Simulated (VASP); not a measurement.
The system is Hf4Si.

```
CELL_PARAMETERS angstrom
-2.88219 2.88219 2.88219
2.88219 -2.88219 2.88219
2.88219 2.88219 -2.88219
ATOMIC_POSITIONS crystal
Hf 0.00000 0.00000 0.50000
Hf 0.00000 0.50000 0.00000
Hf 0.50000 0.00000 0.00000
Hf 0.50000 0.50000 0.50000
Si 0.00000 0.00000 0.00000
```

The cell was generated, and may not be a known phase.

- Program: VASP 6.6.1
- Task: relaxation of cell and atoms
- Functional: PBE
- Potentials or basis: VASP PAW PBE potentials, release 64 (Hf_pv, Si)
- Cutoff: 500 eV
- k mesh: 4 × 4 × 4
- Occupations: gaussian, width 0.2 eV
- Spin: no spin polarisation

At the start: pressure 28.1 GPa; volume 19.15 Å³/atom.

Task: Where does the relaxation end?

Result: Over 4 steps the energy falls by 335.1 meV/atom and the volume is 23.66 Å³/atom (+23.5 %); space group Im-3m (No. 229, to 0.1 Å) before and after.

Step by step:
```tsv
step	energy change (eV)	largest force (eV/Å)	pressure (GPa)	volume (Å³)
1	0.0000	0.0000	28.05	95.77
2	0.0562	0.0000	-14.24	150.17
3	-1.6731	0.0000	-0.77	119.12
4	-1.6754	0.0000	-0.13	118.29
```

Final structure:
```yaml
crystal:
  lattice:
    - [-3.09243, 3.09243, 3.09243]
    - [3.09243, -3.09243, 3.09243]
    - [3.09243, 3.09243, -3.09243]
  atoms:
    - { symbol: Hf, position: [0.00000, 0.00000, 0.50000] }
    - { symbol: Hf, position: [0.00000, 0.50000, 0.00000] }
    - { symbol: Hf, position: [0.50000, 0.00000, 0.00000] }
    - { symbol: Hf, position: [0.50000, 0.50000, 0.50000] }
    - { symbol: Si, position: [0.00000, 0.00000, 0.00000] }
```

Caveat: the k points lie up to 0.36 Å⁻¹ apart in the final cell, too coarse for converged energies and pressures of a metal; the volume moved by over 15 % at a fixed basis, so the end points are rough.

Time and hardware: the PBE cell relaxation behind this (5 atoms in its input) took 87 s (wall time) on one MPI rank of Intel Xeon 8481C. The command was `mpirun -np 1 vasp_std > vasp.out`. The host was shared, so the time is rough.
